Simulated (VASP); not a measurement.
**ZnCu: relaxation of cell and atoms with PBE**

The system is ZnCu.

```
Zn Cu
1.0
     2.94500    0.00000    0.00000
     0.00000    2.94500    0.00000
     0.00000    0.00000    2.94500
Zn Cu
1 1
Cartesian
  1.4725 1.4725 1.4725
  0.0000 0.0000 0.0000
```

| Quantity | Value |
| --- | --- |
| Program | VASP 6.6.1 |
| Task | relaxation of cell and atoms |
| Functional | PBE |
| Potentials or basis | VASP PAW PBE potentials, release 64 (Zn, Cu) |
| Cutoff | 600 eV |
| k mesh | 10 × 10 × 10 |
| Occupations | gaussian, width 0.1 eV |
| Spin | no spin polarisation |
| Target pressure | 2 GPa |
| Dipole correction | no |
| Further INCAR settings | ALGO = Normal; EDIFF = 1e-07; IBRION = 2; EDIFFG = -0.01; NSW = 80; ISIF = 3 |

| Property | Result |
| --- | --- |
| Relaxed volume | 12.86 Å³/atom |
| Relaxed cell | a = 2.952 Å, b = 2.952 Å, c = 2.952 Å, α = 90.00°, β = 90.00°, γ = 90.00° |
| Space group after relaxing (to 0.1 Å) | Pm-3m (No. 221) |
| Energy change on relaxing (the run minimises the enthalpy) | -1.4 meV/atom |
| Ionic steps | 3 |
| Pressure after relaxing | 2.0 GPa |
| Band gap on the k mesh | zero (an odd number of electrons rules out a gap without spin polarisation) |

The path:
| step | energy change (eV) | largest force (eV/Å) | pressure (GPa) | volume (Å³) |
| --- | --- | --- | --- | --- |
| 1 | 0.0000 | 0.0000 | 2.96 | 25.54 |
| 2 | -0.0039 | 0.0000 | 1.53 | 25.82 |
| 3 | -0.0027 | 0.0000 | 2.03 | 25.72 |

Final structure:
```
Zn Cu
1.0
     2.95182    0.00000    0.00000
     0.00000    2.95182    0.00000
     0.00000    0.00000    2.95182
Zn Cu
1 1
Direct
  0.50000 0.50000 0.50000
  0.00000 0.00000 0.00000
```

Levels at points of the mesh, in eV from the Fermi level:
| k point | band 9 | band 10 | band 11 | band 12 | band 13 | band 14 | band 15 |
| --- | --- | --- | --- | --- | --- | --- | --- |
| (0.00, 0.00, 0.00) | -2.83 | -2.83 | -2.83 | 6.10 | 6.10 | 6.10 | 11.11 |
| (0.50, 0.00, 0.00) | -3.37 | -3.37 | -2.90 | -2.11 | 11.55 | 11.55 | 12.18 |
| (0.50, 0.50, 0.00) | -2.98 | -2.59 | -1.97 | -1.97 | 1.62 | 1.97 | 13.76 |
| (0.50, 0.50, 0.50) | -2.57 | -2.57 | 3.70 | 4.22 | 4.22 | 4.22 | 4.39 |

It took 40 s on 1 thread of Intel(R) Xeon(R) Processor (Emerald Rapids), on a shared host, peak memory 0.16 GiB.

Caveat: the cell is relaxed towards a set pressure, so the run minimises the enthalpy, not the energy. Zero-point motion and thermal expansion aren't in these numbers.
